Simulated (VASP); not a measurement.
Input of a VASP 6.6.1 run:

INCAR

```
PREC     = Accurate       # precision mode
ENCUT    = 600            # plane-wave cutoff, eV
EDIFF    = 1E-8           # SCF threshold, eV
ISMEAR   = 0              # smearing method
SIGMA    = 0.01           # smearing width, eV
LREAL    = False          # projectors in reciprocal space
LASPH    = True           # aspherical terms in the spheres
NELM     = 100            # most SCF steps
ALGO     = Normal         # electronic algorithm
ISIF     = 3              # what is computed and relaxed
LWAVE    = False          # write WAVECAR
LCHARG   = True           # write CHGCAR
GGA      = PS             # functional
NBANDS   = 11             # bands
IBRION   = 6              # ionic algorithm
NFREE    = 2            
POTIM    = 0.015          # step
NSW      = 1              # ionic steps
```

File KPOINTS:

```
Automatic mesh
0
Gamma
  10 10 10
```

File POSCAR:

```
MgO
1.0
    0.0000000000      2.0785902557      2.0785902557
    2.0785902557      0.0000000000      2.0785902557
    2.0785902557      2.0785902557      0.0000000000
Mg O
1 1
Direct
    0.0000000000      0.0000000000      0.0000000000
    0.5000000000      0.5000000000      0.5000000000
```

Potentials or basis: VASP PAW PBE potentials, release 64 (Mg, O).

Run with:

```sh
$ cat potpaw_PBE.64/Mg/POTCAR potpaw_PBE.64/O/POTCAR > POTCAR
$ mpirun -np 1 vasp_std > vasp.out
```

Question: What does it give for the elastic constants C11, C12, C44?

Answer: 358, 101, 152 GPa.

Question: Estimate the Voigt bulk modulus.

Answer: 187 GPa.

Question: Estimate the highest phonon frequency at Γ, LO-TO splitting left out.

Answer: 429 cm⁻¹.

Elastic tensor in Voigt notation (GPa, in the Cartesian axes of the cell as first typed):
```
358 101 101   0   0   0
101 358 101   0   0   0
101 101 358   0   0   0
  0   0   0 152   0   0
  0   0   0   0 152   0
  0   0   0   0   0 152
```

On the elastic constants: the cell is under a pressure of 6.3 GPa, the mean of the first three numbers on OUTCAR's first "in kB" line. By convention, VASP's IBRION = 6 tables give the curvature of the energy in logarithmic strain, while the moduli and stability follow from the slopes of stress against strain. In a stressed cell the two differ by the pressure in the nine constants of the upper-left block (C11, C12, …, C33). So 6.3 GPa was added to those nine, and the others, such as C44, are unchanged. That makes C11 358 GPa in place of 351, and the Voigt bulk modulus 187 GPa in place of 180.

Caveat: the cell is under stress, which shifts elastic constants; the PAW data sets were made with another functional, which shifts forces and pressure a little.

Cost: the PBEsol elastic-constant run behind this (2 atoms in its input) took 5.4 min (wall time) on one MPI rank of AMD EPYC 9R45 (Zen 5). The host was shared with other jobs.
